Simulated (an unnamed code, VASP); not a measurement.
## One calculation of W, two programs

```
W
1.0
     3.15951    0.00000    0.00000
     0.00000    3.15951    0.00000
     0.00000    0.00000   25.74990
W
4
Cartesian
  0.0000 0.0000 14.6768
  1.5798 1.5798 16.1019
  3.1595 0.0000 17.7688
  1.5798 1.5798 19.1111
```

Alike in both runs: task single point; functional LDA; k mesh 10 × 10 × 1; occupations methfessel-paxton of order 1, width 0.1 eV; no spin polarisation.

|  | VASP | unnamed code |
| --- | --- | --- |
| version | VASP 6.6.1 | unnamed code |
| potentials or method | VASP PAW LDA potentials, release 64 (W_sv), cutoff 400 eV | scalar-relativistic, plane waves, PAW |
| valence electrons in the cell | 56 | 56 |

```tsv
	VASP	unnamed code	unnamed code less VASP
gap on the k mesh at the Fermi level (eV)	none	none	-
rms of the force components (eV/Å)	0.470	0.505	+0.0357
```

LDA's correlation is that of Perdew and Zunger in VASP and of Perdew and Wang (1992) in the unnamed code. Atom by atom the forces differ by 0.056 eV/Å (rms over components). A gap of «none» marks a metal or a gap that the smearing closes.

Spin-orbit coupling is off throughout.

Run times:

- unnamed code: 1.5 s of wall time on 4 threads of an AMD EPYC 9R45 (Zen 5), started by `dft run input.yaml --threads 4 --pin off --max-ram 10240MiB --backend cpu --events-out ev --progress --plain --runs-dir out`.

Each run was timed once on a shared host, so it is rough. A run may also have computed things that aren't shown. The unnamed code was a development build.
